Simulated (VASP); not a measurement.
A run of VASP 6.6.1 is set up as follows.

File INCAR:

```
PREC = Accurate ; ENCUT = 520
EDIFF = 1E-6 ; ISMEAR = 0
SIGMA = 0.05 ; LREAL = False
LASPH = True ; NELM = 150
ALGO = Normal ; ISIF = 2
LWAVE = False ; LCHARG = False
ISPIN = 2 ; MAGMOM = 0 0 0 0 2
LORBIT = 11 ; LDIPOL = True
IDIPOL = 3 ; DIPOL = 0.5 0.5 0.321
GGA = PE ; IVDW = 12
NBANDS = 34
```

KPOINTS

```
Automatic mesh
0
Gamma
  7 7 1
```

File POSCAR:

```
Sn2CO2
1.0
    3.8201708766      0.0000000000      0.0000000000
    0.0000000000      3.8201708766      0.0000000000
    0.0000000000      0.0000000000     17.8630360333
Sn O C
2 2 1
Direct
    0.5000000000      0.0000000000      0.2239261004
    0.0000000000      0.5000000000      0.3562124614
    0.0000000000      0.0000000000      0.2900692809
    0.5000000000      0.5000000000      0.2900692809
    0.1250000000      0.8750000000      0.4431243837
```

Potentials or basis: VASP PAW PBE potentials, release 64 (Sn_d, O, C).

The run is started by

```sh
$ cat potpaw_PBE.64/Sn_d/POTCAR potpaw_PBE.64/O/POTCAR potpaw_PBE.64/C/POTCAR > POTCAR
$ mpirun -np 1 vasp_std > vasp.out
```

Estimate the site moments.

Sn +0.01, +0.03; O +0.05, +0.01; C +0.87 μB.

Estimate the dispersion energy per atom.

-0.145 eV.

What does it give for the largest force?

0.931 eV/Å.

Forces on the atoms (eV/Å):
```
Sn   0.018  0.025  0.063
Sn   0.106 -0.907  0.184
O   -0.148  0.335 -0.563
O    0.025 -0.097  0.316
C   -0.002  0.643  0.000
```

Timing: the PBE+D3(BJ) single point behind this (5 atoms in its input) took 20 min of wall time on one MPI rank of Intel Xeon 8259CL. The host was shared with other jobs, which can slow a run.
